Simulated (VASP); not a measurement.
# LaNbF2: single point with PBE

Crystal: LaNbF2.

```
La Nb F
1.0
     4.49884    0.00000    0.00000
     0.00000    4.49884    0.00000
     0.00000    0.00000    4.41817
La Nb F
1 1 2
Direct
  0.50000 0.50000 0.00000
  0.00000 0.00000 0.00000
  0.00000 0.00000 0.50000
  0.50000 0.50000 0.50000
```

The cell was generated, and may not be a known phase.

```
Program             : VASP 6.6.1
Task                : single point
Functional          : PBE
Potentials or basis : VASP PAW PBE potentials, release 64 (La, Nb_sv, F)
Cutoff              : 600 eV
k mesh              : 5 × 5 × 4
Occupations         : gaussian, width 0.2 eV
Spin                : no spin polarisation
```

```json
{"Pressure": "0.3 GPa", "Band gap on the k mesh": "zero (bands 19 and 20 overlap by 0.82 eV)"}
```

Stress tensor (GPa, compression positive):
```
 0.63  0.00  0.00
 0.00  0.63  0.00
 0.00  0.00 -0.39
```

Levels at points of the mesh, in eV from the Fermi level:
| k point | band 17 | band 18 | band 19 | band 20 | band 21 | band 22 |
| --- | --- | --- | --- | --- | --- | --- |
| (0.00, 0.00, 0.00) | -2.82 | -2.12 | -1.33 | -0.04 | -0.04 | 1.67 |
| (0.00, 0.00, 0.50) | -2.40 | -1.95 | -1.27 | 0.80 | 0.80 | 1.75 |

Wall time 63 s on 1 thread of Intel Xeon 8481C (shared host), peak memory 0.25 GiB.

Caveat: spin-orbit coupling is left out, which moves the levels of the heavy elements.
